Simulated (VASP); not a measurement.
# AlN (P6_3mc) in VASP: further runs

The runs below take AlN through single point, with PBEsol+D3(BJ).

Program: VASP 6.6.1. These are calculated values, not measurements. Logs are shortened: lines on timing, memory, paths and dates and some standing lists are left out, and cuts for length are marked.

## 1. The cell of the first run

Symmetry: P6_3mc, No. 186, hexagonal system. Conventional cell: a = 3.111 Å, b = 3.111 Å, c = 4.979 Å, α = 90.00°, β = 90.00°, γ = 120.00°. Al (site symmetry 3m) has 4 N at 1.89 to 1.90 Å within 2.5 Å. Within 2.5 Å of N (site symmetry 3m) lie 4 Al at 1.89 to 1.90 Å.

## 2. Single point, PBEsol+D3(BJ)

Contents of INCAR:

```
SYSTEM = AlN
ALGO = Normal
EDIFF = 1E-6
ENCUT = 600
GGA = PS
GGA_COMPAT = .FALSE.
ISIF = 2
ISMEAR = 0
IVDW = 12
LASPH = .TRUE.
LCHARG = .FALSE.
LREAL = .FALSE.
LWAVE = .FALSE.
NBANDS = 16
NELM = 120
PREC = Accurate
SIGMA = 0.05
```

Contents of KPOINTS:

```
k-points
0
G
  8 8 6
  0 0 0
```

Contents of POSCAR:

```
AlN
1.0
    3.1107606290      0.0000000000      0.0000000000
   -1.5553803145      2.6939977298      0.0000000000
    0.0000000000      0.0000000000      4.9787706144
Al N
2 2
Direct
    0.3333333333      0.6666666667      0.0015708995
    0.6666666667      0.3333333333      0.5015708995
    0.3333333333      0.6666666667      0.3834291005
    0.6666666667      0.3333333333      0.8834291005
```

Potentials or basis: VASP PAW PBE potentials, release 64 (Al, N).

Launch:

```
$ cat potpaw_PBE.64/Al/POTCAR potpaw_PBE.64/N/POTCAR > POTCAR
$ mpirun -np 1 vasp_std > vasp.out
```

OUTCAR:

```text
SYSTEM = AlN
   EDIFF = 1E-6
   ENCUT = 600
   GGA = PS
   ISIF = 2
   ISMEAR = 0
   IVDW = 12
   LASPH = .TRUE.
   LREAL = .FALSE.
   NELM = 120
   PREC = Accurate
 IVDW          = 12

 ion  position               nearest neighbor table
   1  0.333  0.667  0.002-   4 1.89   4 1.89   4 1.89   3 1.90   2 3.07   2 3.07   2 3.07   2 3.07
                             2 3.07   2 3.07
   2  0.667  0.333  0.502-   3 1.89   3 1.89   3 1.89   4 1.90   1 3.07   1 3.07   1 3.07   1 3.07
                             1 3.07   1 3.07
   3  0.333  0.667  0.383-   2 1.89   2 1.89   2 1.89   1 1.90
   4  0.667  0.333  0.883-   1 1.89   1 1.89   1 1.89   2 1.90

  LATTYP: Found a hexagonal cell.
 ALAT       =     3.1107606290
 C/A-ratio  =     1.6004994303

  Lattice vectors:

 A1 = (   3.1107606290,   0.0000000000,   0.0000000000)
 A2 = (  -1.5553803145,   2.6939977298,   0.0000000000)
 A3 = (   0.0000000000,   0.0000000000,   4.9787706144)

Analysis of symmetry for initial positions (statically):
=====================================================================
 Subroutine PRICEL returns:
 Original cell was already a primitive cell.

 Routine SETGRP: Setting up the symmetry group for a
 hexagonal supercell.

 Subroutine GETGRP returns: Found 12 space group operations
 (whereof  6 operations were pure point group operations)
 out of a pool of 24 trial point group operations.

The static configuration has the point symmetry C_3v.
 The point group associated with its full space group is C_6v.

Analysis of symmetry for dynamics (positions and initial velocities):
=====================================================================
 Subroutine PRICEL returns:
 Original cell was already a primitive cell.

 Routine SETGRP: Setting up the symmetry group for a
 hexagonal supercell.

 Subroutine GETGRP returns: Found 12 space group operations
 (whereof  6 operations were pure point group operations)
 out of a pool of 24 trial point group operations.

The dynamic configuration has the point symmetry C_3v.
 The point group associated with its full space group is C_6v.

 Subroutine INISYM returns: Found 12 space group operations
 (whereof  6 operations are pure point group operations),
 and found     1 'primitive' translations

----------------------------------------------------------------------------------------

                                     Primitive cell

  volume of cell :      41.7240

[... 95 lines left out ...]
   NSW    =      0    number of steps for IOM
   IBRION =     -1    ionic relax: 0-MD 1-quasi-New 2-CG
   NFREE  =      0    steps in history (QN), initial steepest desc. (CG)
   ISIF   =      2    stress and relaxation
   ISYM   =      2    0-nonsym 1-usesym 2-fastsym
   POTIM  = 0.5000    time-step for ionic-motion
   TEBEG  =    0.0;   TEEND  =   0.0 temperature during run
   PSTRESS=    0.0 pullay stress
   NELECT =      16.0000    total number of electrons
   NUPDOWN=      -1.0000    fix difference up-down
   EMIN   =  10.00;   EMAX   =-10.00  energy-range for DOS
   EFERMI =   0.00;   METHOD = LEGACY
   ISMEAR =     0;   SIGMA  =   0.05  broadening in eV -4-tet -1-fermi 0-gaus
   EFERMI_NEDOS =   21; number of points for ismear=-14 and -15
   IALGO  =     38    algorithm
   IMIX   =      4    mixing-type and parameters
     AMIX     =   0.40;   BMIX     =  1.00
     AMIX_MAG =   1.60;   BMIX_MAG =  1.00
  volume/ion in A,a.u.               =      10.43        70.39
  Fermi-wavevector in a.u.,A,eV,Ry     =   1.189377  2.247597 19.247040  1.414617
  Thomas-Fermi vector in A             =   2.325486
   LORBIT       =      0    0 simple, 1 ext, 2 COOP (PROOUT), +10 PAW based schemes
   GGA     = PS    functional components
   LHFCALC =     F    Hartree Fock is set to
   AEXX    =    0.0000 exact exchange contribution
   IVDW    =    12    specifies the selected vdW correction
   LEPSILON=     F    determine dielectric tensor
   LRPA    =     F    only Hartree local field effects (RPA)
 non-spin polarized calculation
 Gauss-broadening in eV      SIGMA  =   0.05
  energy-cutoff  :      600.00
  volume of cell :       41.72
 maximum number of plane-waves:      1412
 NGX is ok and might be reduce to    28

 number of electron      16.0000000 magnetization

 Free energy of the ion-electron system (eV)
  ---------------------------------------------------
  ext. energy  EPLUGINS =         0.00000000
  ---------------------------------------------------
  free energy    TOTEN  =       -31.31539148 eV

  energy without entropy =      -31.31539148  energy(sigma->0) =      -31.31539148

 E-fermi :   6.2718     XC(G=0): -11.1122

 val. band max:        6.0770616139   @ k =   0.0000   0.0000   0.0000
 cond. band min:      10.2152060514   @ k =   0.0000   0.0000   0.0000
 fundamental gap:      4.1381444375
 Fermi energy:         6.2718145001

 k-point     1 :       0.0000    0.0000    0.0000
  band No.  band energies     occupation
      1      -9.1009      2.00000
      2      -6.9119      2.00000
      3       0.0142      2.00000
      4       5.2003      2.00000
      5       5.2003      2.00000
      6       5.8552      2.00000
[... 433 lines left out ...]
      3       0.7378      2.00000
      4       1.3862      2.00000
      5       3.6207      2.00000
      6       4.3928      2.00000
[... 8 lines left out ...]
     15      18.2016      0.00000
     16      20.1158      0.00000

 [... further k-points ...]

------------------------ aborting loop because EDIFF is reached ----------------------------------------

 Edisp (eV)   -0.90417

 E8    (eV) :    -0.5571

  FORCE on cell =-STRESS in cart. coord.  units (eV):
  Direction    XX          YY          ZZ          XY          YZ          ZX
  --------------------------------------------------------------------------------------
  -------------------------------------------------------------------------------------
  Total      -0.81677    -0.81677    -0.81065     0.00000     0.00000     0.00000
  in kB     -31.36365   -31.36365   -31.12857     0.00000     0.00000     0.00000
  external pressure =      -31.29 kB  Pullay stress =        0.00 kB

 VOLUME and BASIS-vectors are now :
 -----------------------------------------------------------------------------
  energy-cutoff  :      600.00
  volume of cell :       41.72
      direct lattice vectors                 reciprocal lattice vectors
     3.110760629  0.000000000  0.000000000     0.321464786  0.185597781  0.000000000
    -1.555380315  2.693997730  0.000000000     0.000000000  0.371195562  0.000000000
     0.000000000  0.000000000  4.978770614     0.000000000  0.000000000  0.200852796

 POSITION                                       TOTAL-FORCE (eV/Angst)
 -----------------------------------------------------------------------------------
     -0.00000      1.79600      0.00782         0.000000      0.000000     -0.009845
      1.55538      0.89800      2.49721        -0.000000     -0.000000     -0.009845
     -0.00000      1.79600      1.90901        -0.000000     -0.000000      0.009845
      1.55538      0.89800      4.39839         0.000000      0.000000      0.009845
 -----------------------------------------------------------------------------------
    total drift:                               -0.000000     -0.000000      0.000832

  FREE ENERGIE OF THE ION-ELECTRON SYSTEM (eV)
  ---------------------------------------------------
  free  energy   TOTEN  =       -32.2195659883 eV

  energy  without entropy=      -32.2195659883  energy(sigma->0) =      -32.21956599
```

Wall time 48 s (1 thread of Intel Xeon 8259CL, shared host); peak memory 0.2 GiB.

What came out:

```
Free energy                : -32.2196 eV
Pressure                   : -3.1 GPa
Largest force              : 0.010 eV/Å
Band gap on the k mesh     : 4.14 eV
Dispersion energy per atom : -0.226 eV
```

Forces on the atoms (eV/Å):
```
Al   0.000  0.000 -0.010
Al   0.000  0.000 -0.010
N    0.000  0.000  0.010
N    0.000  0.000  0.010
```

Levels at points of the mesh, in eV from the valence-band top:
```
           k point  band 6  band 7  band 8  band 9  band 10  band 11
(0.00, 0.00, 0.00)   -0.22   -0.22    0.00    4.14     6.57    10.52
(0.50, 0.00, 0.00)   -2.12   -1.81   -0.70    5.68     5.68     8.10
(0.00, 0.00, 0.50)   -0.56   -0.56   -0.56    6.39     6.39    10.22
(0.50, 0.00, 0.50)   -1.49   -1.38   -1.38    5.18     5.18     9.14
```

Caveat: the cell stands under tension; the PAW data sets were made with another functional, which shifts forces and pressure a little.

## 3. Single point, PBEsol+D3(BJ) (10.48 Å³/atom)

This run uses another cell than the first one, of 10.48 Å³/atom.

Contents of INCAR:

```
SYSTEM = AlN
  PREC = Accurate
  ENCUT = 600
  EDIFF = 1E-6
  ISMEAR = 0
  SIGMA = 0.05
  LREAL = .FALSE.
  LASPH = .TRUE.
  NELM = 120
  ALGO = Normal
  ISIF = 2
  LWAVE = .FALSE.
  LCHARG = .TRUE.
  GGA = PS
  IVDW = 12
  LELF = .TRUE.
  LVHAR = .TRUE.
  NBANDS = 16
  GGA_COMPAT = .FALSE.
```

Contents of KPOINTS:

```
Automatic mesh
0
G
  8 8 6
  0 0 0
```

Contents of POSCAR:

```
AlN
1.0
    3.1165668412      0.0000000000      0.0000000000
   -1.5582834206      2.6990260571      0.0000000000
    0.0000000000      0.0000000000      4.9858589056
Al N
2 2
Direct
    0.3333333333      0.6666666667      0.0014399025
    0.6666666667      0.3333333333      0.5014399025
    0.3333333333      0.6666666667      0.3835600975
    0.6666666667      0.3333333333      0.8835600975
```

Potentials or basis: VASP PAW PBE potentials, release 64 (Al, N).

Launch:

```
$ cat potpaw_PBE.64/Al/POTCAR potpaw_PBE.64/N/POTCAR > POTCAR
$ mpirun -np 1 vasp_std > vasp.out
```

Wall time 48 s (1 thread of Intel Xeon 8259CL, shared host); peak memory 0.19 GiB.

The run converged. Its results:

* Free energy: -32.2150 eV
* Pressure: -4.1 GPa
* Largest force: 0.003 eV/Å
* Band gap on the k mesh: 4.09 eV
* Dispersion energy per atom: -0.225 eV

Forces in eV/Å, atoms in the order of the input:
```
Al   0.000  0.000  0.003
Al   0.000  0.000  0.003
N    0.000  0.000 -0.003
N    0.000  0.000 -0.003
```

Stress tensor (GPa, compression positive):
```
-4.18  0.00  0.00
 0.00 -4.18  0.00
 0.00  0.00 -4.09
```

Levels at points of the mesh, in eV from the valence-band top:
| k point | band 6 | band 7 | band 8 | band 9 | band 10 | band 11 |
| --- | --- | --- | --- | --- | --- | --- |
| (0.00, 0.00, 0.00) | -0.23 | -0.23 | 0.00 | 4.09 | 6.52 | 10.47 |
| (0.50, 0.00, 0.00) | -2.12 | -1.81 | -0.71 | 5.65 | 5.67 | 8.04 |
| (0.00, 0.00, 0.50) | -0.57 | -0.57 | -0.57 | 6.34 | 6.34 | 10.18 |
| (0.50, 0.00, 0.50) | -1.49 | -1.38 | -1.38 | 5.16 | 5.16 | 9.10 |

Caveat: the cell stands under tension; the PAW data sets were made with another functional, which shifts forces and pressure a little.

## 4. Single point, PBEsol+D3(BJ) (10.69 Å³/atom)

This run uses another cell than the first one, of 10.69 Å³/atom.

Contents of INCAR:

```
  PREC = Accurate
  ENCUT = 600
  EDIFF = 1E-6
  ISMEAR = 0
  SIGMA = 0.05
  LREAL = False
  LASPH = True
  NELM = 120
  ALGO = Normal
  ISIF = 2
  LWAVE = False
  LCHARG = False
  GGA = PS
  IVDW = 12
  NBANDS = 16
  GGA_COMPAT = False
```

Contents of KPOINTS:

```
regular mesh
0
Gamma
  8 8 6
```

Contents of POSCAR:

```
AlN
1.0
    3.1354227078      0.0000000000      0.0000000000
   -1.5677113539      2.7153557166      0.0000000000
    0.0000000000      0.0000000000      5.0226607418
Al N
2 2
Direct
    0.3333333333      0.6666666667      0.0015915353
    0.6666666667      0.3333333333      0.5015915353
    0.3333333333      0.6666666667      0.3834084647
    0.6666666667      0.3333333333      0.8834084647
```

Launch:

```
$ cat potpaw_PBE.64/Al/POTCAR potpaw_PBE.64/N/POTCAR > POTCAR
$ mpirun -np 1 vasp_std > vasp.out
```

Wall time 49 s (1 thread of Intel Xeon 8259CL, shared host); peak memory 0.2 GiB.

It converged, with:

- Free energy: -32.1857 eV
- Pressure: -7.8 GPa
- Largest force: 0.007 eV/Å
- Band gap on the k mesh: 3.93 eV
- Dispersion energy per atom: -0.220 eV

Forces in eV/Å, atoms in the order of the input:
```
Al   0.000  0.000  0.007
Al   0.000  0.000  0.007
N    0.000  0.000 -0.007
N    0.000  0.000 -0.007
```

Levels at points of the mesh, in eV from the valence-band top:
```csv
k point,band 4,band 5,band 6,band 7,band 8,band 9,band 10,band 11,band 12,band 13
"(0.00, 0.00, 0.00)",-0.86,-0.86,-0.21,-0.21,0.00,3.93,6.37,10.32,10.88,10.88
"(0.50, 0.00, 0.00)",-4.15,-3.32,-2.08,-1.77,-0.69,5.60,5.62,7.89,10.00,10.66
"(0.00, 0.00, 0.50)",-3.32,-0.54,-0.54,-0.54,-0.54,6.19,6.19,10.02,10.02,11.19
"(0.50, 0.00, 0.50)",-5.57,-1.46,-1.46,-1.36,-1.36,5.10,5.10,8.99,8.99,11.47
```

Caveat: the cell stands under tension; the PAW data sets were made with another functional, which shifts forces and pressure a little.

## 5. The runs side by side

```tsv
cell	gap on the mesh (eV)	pressure (GPa)	largest force (eV/Å)
a = 3.111, b = 3.111, c = 4.979 Å, angles 90.0, 90.0, 120.0°, 4 atoms, atomic positions A	4.14	-3.1	0.01
a = 3.117, b = 3.117, c = 4.986 Å, angles 90.0, 90.0, 120.0°, 4 atoms, atomic positions B	4.09	-4.1	-
a = 3.135, b = 3.135, c = 5.023 Å, angles 90.0, 90.0, 120.0°, 4 atoms, atomic positions A	3.93	-7.8	0.01
```

Alike in all rows: task single point; level PBEsol+D3(BJ); potentials or basis VASP PAW PBE potentials, release 64 (Al, N); no spin polarisation; k mesh 8 × 8 × 6; cutoff (eV) 600; smearing gaussian 0.05 eV.

Caveats: the cell stands under tension; the PAW data sets were made with another functional, which shifts forces and pressure a little.

Total energies depend on the potentials used, so only differences within one code and one set of settings carry meaning.
